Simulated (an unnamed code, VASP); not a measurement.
Two plane-wave programs on Cl

```xyz
2
Lattice="2.2050 0.0000 0.0000 -1.1025 1.9096 0.0000 0.0000 0.0000 3.9076" Properties=species:S:1:pos:R:3 pbc="T T T"
Cl    0.0000    1.2731    0.9769
Cl    1.1025    0.6365    2.9307
```

Change from the starting cell: volume scaled by 0.4, PAW files, core large.

Alike in both runs: task single point; functional PBEsol; k mesh 15 × 15 × 8; occupations fermi-dirac, width 0.08 eV; no spin polarisation.

|  | VASP | unnamed code |
| --- | --- | --- |
| version | VASP 6.6.1 | unnamed code |
| potentials or method | VASP PAW PBE potentials, release 64 (Cl) | PAW with other files of the unnamed code's library (core large), scalar-relativistic |
| plane-wave cutoff (eV) | 520 | 420 |
| valence electrons in the cell | 14 | 14 |

```csv
,VASP,unnamed code,unnamed code less VASP
pressure (GPa),252.4,253.5,+1.08
"traceless stress, the component that is largest in VASP (GPa)",0.39,0.10,-0.290
```

VASP's potentials were made for PBE, not for PBEsol. Both programs put the cell under a high pressure, so it lies far from rest at this level. The functional is the same, so the differences come from potentials, cutoffs and numerics.

Noted on VASP's run: the cell as given lies far from equilibrium.

How long it took:

|  | VASP | unnamed code |
| --- | --- | --- |
| wall time | not given | 2.3 s |
| run on | 1 core | 1 thread |
| processor | AMD EPYC 9R45 (Zen 5) | Arm Neoverse V1 |
| launch command | `mpirun -np 1 vasp_std > vasp.out` | `dft run input.yaml --threads 1 --pin off --max-ram 2048MiB --backend cpu --events-out ev --progress --plain --runs-dir out` |

Each run was timed once on a shared host, so it is rough. A run may also have computed things that aren't shown. The unnamed code was a development build. These times show the scale of the cost.
